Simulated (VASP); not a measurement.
# Cd3BiP3 (P1) in VASP: single point with PBEsol

Aim: the single point of Cd3BiP3 with PBEsol.

Everything below comes from runs of VASP 6.6.1. Logs are shortened: lines on timing, memory, paths and dates and some standing lists are left out, and cuts for length are marked.

### Step 1. The cell of the first run

The typed cell holds 7 atoms: a = 7.328 Å, b = 3.689 Å, c = 6.062 Å, α = 91.61°, β = 105.86°, γ = 96.78°.

### Step 2. Single point, PBEsol

INCAR

```
PREC = Accurate ; ENCUT = 520
EDIFF = 1E-7 ; ISMEAR = -1
SIGMA = 0.05 ; LREAL = F
LASPH = T ; NELM = 100
ALGO = Normal ; ISIF = 2
LWAVE = F ; LCHARG = F
GGA = PS ; NBANDS = 42
```

KPOINTS

```
regular mesh
0
Gamma
  4 4 4
```

POSCAR

```
Cd3BiP3
1.0
    7.2705065330     -0.3799155992     -0.8329740770
   -0.2578767766      3.6790750368     -0.0955588736
   -0.9886338202     -0.0846455569      5.9801687961
Cd Bi P
3 1 3
Direct
    0.6694742558      0.1360150649      0.4908058874
    0.4950915340      0.8255667468      0.8308886037
   -0.2037954806      0.3807219814      0.0836269987
    0.3414027630      0.5140606227      0.2226824039
    1.0612348450     -0.0774736290      0.2751014878
    1.0048278236      0.3694184264      0.7556324352
    0.1354389814     -0.1010733456      0.6487542968
```

Potentials or basis: VASP PAW PBE potentials, release 64 (Cd, Bi_d, P).

The run is started by

```
cat potpaw_PBE.64/Cd/POTCAR potpaw_PBE.64/Bi_d/POTCAR potpaw_PBE.64/P/POTCAR > POTCAR
mpirun -np 1 vasp_std > vasp.out
```

OUTCAR:

```text
PREC = Accurate
   ENCUT = 520
   EDIFF = 1E-7
   ISMEAR = -1
   LREAL = F
   LASPH = T
   NELM = 100
   ISIF = 2
   GGA = PS

 ion  position               nearest neighbor table
   1  0.669  0.136  0.491-   6 2.57   2 2.90   3 2.99   4 3.03   4 3.17   3 3.52   2 3.78
   2  0.495  0.826  0.831-   7 2.61   3 2.88   1 2.90   3 3.01   4 3.09   4 3.66   1 3.78
   3  0.796  0.381  0.084-   5 2.61   5 2.76   6 2.82   2 2.88   1 2.99   2 3.01   1 3.52   4 3.74
                             4 3.82
   4  0.341  0.514  0.223-   5 2.77   5 2.90   1 3.03   2 3.09   1 3.17   6 3.19   2 3.66   3 3.74
                             3 3.82
   5  0.061  0.923  0.275-   7 2.19   3 2.61   3 2.76   4 2.77   4 2.90
   6  0.005  0.369  0.756-   7 2.24   7 2.26   1 2.57   3 2.82   4 3.19
   7  0.135  0.899  0.649-   5 2.19   6 2.24   6 2.26   2 2.61

  LATTYP: Found a triclinic cell.
 ALAT       =    12.5240433173
 B/A-ratio  =     0.6495168975
 C/A-ratio  =     1.4090757686
 COS(alpha) =     0.0001152806
 COS(beta)  =     0.5137699345
 COS(gamma) =     0.8535748869

  Lattice vectors:

 A1 = (  -5.0353621160,  -3.1298683238, -11.0318046416)
 A2 = (  -6.2818727128,   0.4645611561,  -5.1471947191)
 A3 = (   9.7635277266,  -7.5687745590, -12.6021939220)

Analysis of symmetry for initial positions (statically):
=====================================================================
 Subroutine PRICEL returns:
 Original cell was already a primitive cell.

 Routine SETGRP: Setting up the symmetry group for a
 triclinic supercell.

 Subroutine GETGRP returns: Found  1 space group operations
 (whereof  1 operations were pure point group operations)
 out of a pool of  2 trial point group operations.

The static configuration has the point symmetry C_1 .

Analysis of symmetry for dynamics (positions and initial velocities):
=====================================================================
 Subroutine PRICEL returns:
 Original cell was already a primitive cell.

 Routine SETGRP: Setting up the symmetry group for a
 triclinic supercell.

 Subroutine GETGRP returns: Found  1 space group operations
 (whereof  1 operations were pure point group operations)
 out of a pool of  2 trial point group operations.

The dynamic configuration has the point symmetry C_1 .

 Subroutine INISYM returns: Found  1 space group operations
 (whereof  1 operations are pure point group operations),
 and found     1 'primitive' translations

----------------------------------------------------------------------------------------

[... 102 lines left out ...]
   EDIFF  = 0.1E-06   stopping-criterion for ELM
   LREAL  =      F    real-space projection
   EDIFFG = 0.1E-05   stopping-criterion for IOM
   NSW    =      0    number of steps for IOM
   IBRION =     -1    ionic relax: 0-MD 1-quasi-New 2-CG
   NFREE  =      0    steps in history (QN), initial steepest desc. (CG)
   ISIF   =      2    stress and relaxation
   ISYM   =      2    0-nonsym 1-usesym 2-fastsym
   POTIM  = 0.5000    time-step for ionic-motion
   TEBEG  =    0.0;   TEEND  =   0.0 temperature during run
   PSTRESS=    0.0 pullay stress
   NELECT =      66.0000    total number of electrons
   NUPDOWN=      -1.0000    fix difference up-down
   EMIN   =  10.00;   EMAX   =-10.00  energy-range for DOS
   EFERMI =   0.00;   METHOD = LEGACY
   ISMEAR =    -1;   SIGMA  =   0.05  broadening in eV -4-tet -1-fermi 0-gaus
   EFERMI_NEDOS =   21; number of points for ismear=-14 and -15
   IALGO  =     38    algorithm
   IMIX   =      4    mixing-type and parameters
     AMIX     =   0.40;   BMIX     =  1.00
     AMIX_MAG =   1.60;   BMIX_MAG =  1.00
  volume/ion in A,a.u.               =      22.32       150.62
  Fermi-wavevector in a.u.,A,eV,Ry     =   1.228376  2.321295 20.529947  1.508909
  Thomas-Fermi vector in A             =   2.363304
   LORBIT       =      0    0 simple, 1 ext, 2 COOP (PROOUT), +10 PAW based schemes
   GGA     = PS    functional components
   LHFCALC =     F    Hartree Fock is set to
   AEXX    =    0.0000 exact exchange contribution
   IVDW    =     0    specifies the selected vdW correction
   LEPSILON=     F    determine dielectric tensor
   LRPA    =     F    only Hartree local field effects (RPA)
 non-spin polarized calculation
  energy-cutoff  :      520.00
  volume of cell :      156.23
 maximum number of plane-waves:      4224
 NGX is ok and might be reduce to    56

 number of electron      65.9999993 magnetization

 Free energy of the ion-electron system (eV)
  ---------------------------------------------------
  ext. energy  EPLUGINS =         0.00000000
  ---------------------------------------------------
  free energy    TOTEN  =       -24.33982546 eV

  energy without entropy =      -24.32512015  energy(sigma->0) =      -24.33247281

 E-fermi :   4.8321     XC(G=0): -10.4650

 val. band max:        4.7482522306   @ k =   0.2500  -0.0000   0.5000
 cond. band min:       4.8603975848   @ k =   0.5000   0.2500   0.0000
 fundamental gap:      0.1121453541
 Fermi energy:         4.8321361769

 k-point     1 :       0.0000    0.0000    0.0000
  band No.  band energies     occupation
      1     -18.0377      2.00000
      2     -18.0032      2.00000
      3     -17.9896      2.00000
      4     -17.9815      2.00000
      5     -17.9534      2.00000
      6      -9.4464      2.00000
[... 1069 lines left out ...]
     41       8.9973      0.00000
     42       9.4047      0.00000

 [... further k-points ...]
[... 5 lines left out ...]
  --------------------------------------------------------------------------------------
  -------------------------------------------------------------------------------------
  Total        0.2847200      0.1350208      0.1134097      0.0344283      0.0248586      0.0591473
  in kB        2.9198094      1.3846408      1.1630188      0.3530634      0.2549256      0.6065572
  external PRESSURE =       1.8224897 kB  Pullay stress =       0.0000000 kB

 VOLUME and BASIS-vectors are now :
 -----------------------------------------------------------------------------
  energy-cutoff  :      520.00
  volume of cell :      156.23
      direct lattice vectors                 reciprocal lattice vectors
     7.270506533 -0.379915599 -0.832974077     0.140772664  0.010475473  0.023420630
    -0.257876777  3.679075037 -0.095558874     0.014993375  0.273023132  0.006343158
    -0.988633820 -0.084645557  5.980168796     0.019847722  0.005821839  0.170582965

 POSITION                                       TOTAL-FORCE (eV/Angst)
 -----------------------------------------------------------------------------------
      4.34711      0.20452      2.36445        -0.011282     -0.004375     -0.007777
      2.56523      2.77890      4.47757         0.006166     -0.014318      0.000857
      5.60795      1.09114     -0.19950        -0.018531      0.002872      0.002425
      2.12946      1.74271      0.99818        -0.006623     -0.003659     -0.007758
     -0.06466      3.34749      1.50599         0.022594      0.006193      0.035766
     -0.80721      1.29332      4.47949         0.031776      0.008281      0.006004
      0.11152      3.20085      3.68094        -0.024099      0.005007     -0.029516
 -----------------------------------------------------------------------------------
    total drift:                               -0.000764     -0.000864      0.000085

  FREE ENERGIE OF THE ION-ELECTRON SYSTEM (eV)
  ---------------------------------------------------
  free  energy   TOTEN  =       -24.3398254611 eV

  energy  without entropy=      -24.3251201513  energy(sigma->0) =      -24.33247281
```

It took 3 min on 1 thread of Intel Xeon 8481C, shared host; peak memory 0.38 GiB.

What came out:

```yaml
Free_energy: -24.3398 eV
Pressure: 0.2 GPa
Largest_force: 0.043 eV/Å
Band_gap_on_the_k_mesh: zero (bands 33 and 34 overlap by 1.24 eV)
```

Forces on the atoms (eV/Å):
```
Cd  -0.011 -0.004 -0.008
Cd   0.006 -0.014  0.001
Cd  -0.019  0.003  0.002
Bi  -0.007 -0.004 -0.008
P    0.023  0.006  0.036
P    0.032  0.008  0.006
P   -0.024  0.005 -0.030
```

Stress tensor (GPa, compression positive):
```
0.29 0.04 0.06
0.04 0.14 0.03
0.06 0.03 0.12
```

Caveat: the k points lie up to 0.43 Å⁻¹ apart, too coarse for converged energies and pressures of a metal; the PAW data sets were made with another functional, which shifts forces and pressure a little; spin-orbit coupling is left out, which moves the levels of the heavy elements.

The gap in the log of VASP goes by the Fermi energy; the results here count the filled bands.